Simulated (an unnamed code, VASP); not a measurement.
# Two plane-wave programs on HC6

Contents of INCAR:

```
PREC = Accurate
ENCUT = 520
EDIFF = 1E-6
ISMEAR = 0
SIGMA = 0.1
LREAL = False
LASPH = True
NELM = 120
ALGO = Normal
ISIF = 2
LWAVE = False
LCHARG = False
LDIPOL = True
IDIPOL = 3
DIPOL = 0.5 0.5 0.321
GGA = PE
NBANDS = 38
GGA_COMPAT = False
NELMDL = -8
```

The input KPOINTS:

```
Automatic mesh
0
Gamma
  6 3 1
```

POSCAR

```
HC6
1.0
    4.9326910638      0.0000000000      0.0000000000
    0.0000000000      8.5222964205      0.0000000000
    0.0000000000      0.0000000000     22.9416055954
C H
12 2
Direct
    0.0000000000      0.0000000000      0.1743557130
    0.5000000000      0.0000000000      0.1743557130
    0.2500000000      0.0000000000      0.2053898368
    0.7500000000      0.0000000000      0.2053898368
    0.2500000000      0.0000000000      0.2674580844
    0.7500000000      0.0000000000      0.2674580844
    0.0000000000      0.0000000000      0.2977124344
    0.5000000000      0.0000000000      0.2977124344
    0.0000000000      0.0000000000      0.3626190265
    0.5000000000      0.0000000000      0.3626190265
    0.2500000000      0.0000000000      0.3897550046
    0.7500000000      0.0000000000      0.3897550046
    0.0591130438      1.0000000000      0.5466751463
    0.1908869562      1.0000000000      0.5466751463
```

Input for the unnamed code:

```yaml
crystal:
  lattice:
    - [4.9326910638, 0.0, 0.0]
    - [0.0, 8.5222964205, 0.0]
    - [0.0, 0.0, 22.9416055954]
  atoms:
    - { symbol: C, position: [0.0, 0.0, 0.174355713] }
    - { symbol: C, position: [0.5, 0.0, 0.174355713] }
    - { symbol: C, position: [0.25, 0.0, 0.2053898368] }
    - { symbol: C, position: [0.75, 0.0, 0.2053898368] }
    - { symbol: C, position: [0.25, 0.0, 0.2674580844] }
    - { symbol: C, position: [0.75, 0.0, 0.2674580844] }
    - { symbol: C, position: [0.0, 0.0, 0.2977124344] }
    - { symbol: C, position: [0.5, 0.0, 0.2977124344] }
    - { symbol: C, position: [0.0, 0.0, 0.3626190265] }
    - { symbol: C, position: [0.5, 0.0, 0.3626190265] }
    - { symbol: C, position: [0.25, 0.0, 0.3897550046] }
    - { symbol: C, position: [0.75, 0.0, 0.3897550046] }
    - { symbol: H, position: [0.0591130438, 1.0, 0.5466751463] }
    - { symbol: H, position: [0.1908869562, 1.0, 0.5466751463] }
basis:
  ecutwfc: 420
kpoints:
  mp_grid: { grid: [6, 3, 1] }
hamiltonian:
  xc: pbe
  pseudopotentials: { kind: paw, paw: { folder: soft_1 } }
scf:
  occupations: { method: gaussian, width: 0.1 }
output:
  forces: true
  eigenvalues: true
efield:
  axis: 3
  dipole_correction: true
  ramp_width: 0.04
```

Alike in both runs: task single point; functional PBE; k mesh 6 × 3 × 1; occupations gaussian, width 0.1 eV; no spin polarisation.

```csv
,VASP,unnamed code
version,VASP 6.6.1,unnamed code
potentials or method,"VASP PAW PBE potentials, release 64 (C, H)","scalar-relativistic, plane waves, PAW"
plane-wave cutoff (eV),520,420
valence electrons in the cell,50,50
```

```csv
,VASP,unnamed code,unnamed code less VASP
gap on the k mesh at the Fermi level (eV),0.09,0.09,-0.002
least direct gap on the mesh (eV),0.09,0.09,-0.002
rms of the force components (eV/Å),1.382,1.380,-0.0018
```

Atom by atom the forces differ by 0.016 eV/Å (rms over components).

Time and hardware:

|  | unnamed code | VASP |
| --- | --- | --- |
| wall time | 36 s | not given |
| run on | 1 thread | 1 core |
| processor | Arm Neoverse V2 | virtual AMD Turin |
| launch command | `dft run input.yaml --threads 1 --pin off --max-ram 3072MiB --backend cpu --events-out ev --progress --plain --runs-dir out` | `mpirun -np 1 vasp_std > vasp.out` |

Each time is that of a single run on a shared host, so it is rough. A time includes anything else that the run computed. The unnamed code was a development build.
